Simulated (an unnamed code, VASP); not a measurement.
Two plane-wave programs on ZrO2

```xyz
15
Lattice="3.5810 0.0000 0.0000 -1.7905 3.1013 0.0000 0.0000 0.0000 27.1575" Properties=species:S:1:pos:R:3 pbc="T T T"
O     3.5810    0.0000    6.9901
O     0.0000    2.0675    8.5048
O     1.7905    1.0338    9.9072
O     1.7905    3.1013   11.3769
O     0.0000    2.0675   12.8495
O     1.7905    1.0338   14.3080
O     3.5810    0.0000   15.7806
O     0.0000    2.0675   17.2503
O     1.7905    1.0338   18.6528
O     3.5810    0.0000   20.1674
Zr    1.7905    1.0338    7.7742
Zr    0.0000    2.0675   10.6464
Zr    0.0000    0.0000   13.5788
Zr    1.7905    1.0338   16.5111
Zr    0.0000    2.0675   19.3834
```

Alike in both runs: functional PBEsol; k mesh 9 × 9 × 1; occupations gaussian, width 0.03 eV; no spin polarisation.

The unnamed code relaxed the structure, and its values are those at the end. VASP's run is a single point on that final structure, the one shown.

|  | VASP | unnamed code |
| --- | --- | --- |
| version | VASP 6.6.1 | unnamed code |
| potentials or method | VASP PAW PBE potentials, release 64 (O, Zr_sv), cutoff 520 eV | scalar-relativistic, plane waves, PAW |
| valence electrons in the cell | 120 | 120 |

```csv
,VASP,unnamed code,unnamed code less VASP
gap on the k mesh at the Fermi level (eV),3.52,3.53,+0.010
least direct gap on the mesh (eV),3.85,3.86,+0.010
rms of the force components (eV/Å),0.009,0.002,-0.0073
```

VASP's potentials were made for PBE, not for PBEsol, and the unnamed code warns of the same on its side. The unnamed code's warnings: structure snapped to symmetry, xc potential rough in thin density.

Time and hardware:

- unnamed code: 26 s of wall time on 4 threads of an Intel Xeon 6975P-C (Granite Rapids), started by `dft run input.yaml --threads 4 --pin off --max-ram 10240MiB --backend cpu --events-out ev --progress --plain --runs-dir out`.

Each run was timed once on a shared host, so it is rough. The unnamed code's time covers its whole relaxation, of 5 steps. The unnamed code was a development build. These times show the scale of the cost.
